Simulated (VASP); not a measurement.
A run of VASP 6.6.1 is set up as follows.

INCAR

```
ALGO = Normal ; EDIFF = 1E-6
ENCUT = 520 ; GGA = PS
ISIF = 2 ; ISMEAR = -1
ISPIN = 2 ; LASPH = T
LCHARG = F ; LMAXMIX = 4
LORBIT = 11 ; LREAL = F
LWAVE = F ; MAGMOM = 2.5
NBANDS = 14 ; NELM = 150
PREC = Accurate ; SIGMA = 0.05
```

The input KPOINTS:

```
k-points
0
Gamma
  25 25 25
```

File POSCAR:

```
Fe
1.0
   -1.3935933881      1.3935933881      1.3935933881
    1.3935933881     -1.3935933881      1.3935933881
    1.3935933881      1.3935933881     -1.3935933881
Fe
1
Direct
    0.0000000000      0.0000000000      0.0000000000
```

Potentials or basis: VASP PAW PBE potentials, release 64 (Fe).

Run with:

```console
$ cat potpaw_PBE.64/Fe/POTCAR > POTCAR
$ mpirun -np 1 vasp_std > vasp.out
```

(1) Predict the net moment.

(2) Predict the site moments.

(3) Predict the pressure.

## Answers

(1) 2.11 μB per cell.

(2) Fe +2.09 μB.

(3) 0.0 GPa.

Caveat: the PAW data sets were made with another functional, which shifts forces and pressure a little.

Timing: the PBEsol single point behind this took 58 s on one MPI rank of AMD EPYC 9R45 (Zen 5). The host was shared with other jobs.
